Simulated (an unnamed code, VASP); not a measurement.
Two plane-wave programs on Zr2PdN4

```xyz
7
Lattice="-2.8218 2.8218 2.3055 2.8218 -2.8218 2.3055 2.8218 2.8218 -2.3055" Properties=species:S:1:pos:R:3 pbc="T T T"
Zr    0.0000    2.8218    1.1528
Zr    2.8218    0.0000    1.1528
Pd    0.0000    0.0000    0.0000
N     1.7100    1.7100    0.0000
N     1.1118   -1.1118    2.3055
N     1.1118    1.1118    2.3055
N    -1.1118    1.1118    2.3055
```

Alike in both runs: task single point; functional PBE; k mesh 6 × 6 × 6; occupations gaussian, width 0.1 eV; collinear spin.

|  | VASP | unnamed code |
| --- | --- | --- |
| version | VASP 6.6.1 | unnamed code |
| potentials or method | VASP PAW PBE potentials, release 64 (Zr_sv, Pd, N) | scalar-relativistic, plane waves, PAW |
| plane-wave cutoff (eV) | 600 | 420 |
| valence electrons in the cell | 54 | 62 |

The unnamed code gave:

- gap on the k mesh at the Fermi level (eV): none
- pressure (GPa): 24.9
- traceless stress, the component that is largest in VASP (GPa): 53.18
- rms of the force components (eV/Å): 1.325
- net moment per atom (μB): 0.00

Q: What did VASP give for the same quantities?

A: gap on the k mesh at the Fermi level (eV): none; pressure (GPa): 25.1; traceless stress, the component that is largest in VASP (GPa): 53.63; rms of the force components (eV/Å): 1.321; net moment per atom (μB): 0.00.

Atom by atom the forces differ by 0.004 eV/Å (rms over components). A gap of «none» marks a metal or a gap that the smearing closes. VASP's potentials hold 54 valence electrons a cell and the unnamed code's 62, so a difference there can come from the potentials and not from the codes. The unnamed code's warnings: seeded moment not kept.

Run times:

- unnamed code: 16 s of wall time on 1 thread of an Arm Neoverse V2, started by `dft run input.yaml --threads 1 --pin off --max-ram 2560MiB --backend cpu --events-out ev --progress --plain --runs-dir out`.

Each time is that of a single run on a host shared with other jobs, which can slow it. A run may also have computed things that aren't shown. The unnamed code was a development build.
